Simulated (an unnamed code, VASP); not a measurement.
**AlGa5N6: VASP beside the unnamed code**

```
Al Ga N
1.0
     3.42244    0.00000    0.00000
    -1.71122    2.96392    0.00000
     0.00000    0.00000   16.76644
Al Ga N
1 5 6
Direct
  0.00000 0.00000 0.50000
  0.66667 0.33333 0.66667
  0.33333 0.66667 0.83333
  0.00000 0.00000 0.00000
  0.66667 0.33333 0.16667
  0.33333 0.66667 0.33333
  0.00000 0.00000 0.75000
  0.66667 0.33333 0.91667
  0.33333 0.66667 0.08333
  0.00000 0.00000 0.25000
  0.66667 0.33333 0.41667
  0.33333 0.66667 0.58333
```

Alike in both runs: task relaxation of cell and atoms; functional PBE; k mesh 6 × 6 × 1; occupations gaussian, width 0.1 eV; no spin polarisation.

```csv
,VASP,unnamed code
version,VASP 6.6.1,unnamed code
potentials or method,"VASP PAW PBE potentials, release 64 (Al, Ga_d, N), cutoff 600 eV","scalar-relativistic, plane waves, PAW"
valence electrons in the cell,98,98
```

```tsv
	VASP	unnamed code	unnamed code less VASP
gap on the k mesh at the Fermi level, each at its own relaxed structure (eV)	0.83	0.86	+0.030
relaxed volume (Å³/atom)	9.52	9.50	-0.025
relaxed cell length with the largest relative difference (Å)	2.997	2.994	-0.0027
```

Noted on VASP's run: the volume moved by over 15 %.

How long it took:

|  | VASP | unnamed code |
| --- | --- | --- |
| wall time | not given | 69 s |
| run on | 1 core | 1 thread |
| processor | Intel Xeon 6975P-C (Granite Rapids) | AMD EPYC (Zen 3) |
| launch command | `mpirun -np 1 vasp_std > vasp.out` | `dft run input.yaml --threads 1 --pin off --max-ram 2560MiB --backend cpu --events-out ev --progress --plain --runs-dir out` |

Each run was timed once on a host shared with other jobs, which can slow it. The unnamed code's time covers its whole relaxation, of 10 steps. The unnamed code was a development build. These times show the scale of the cost.
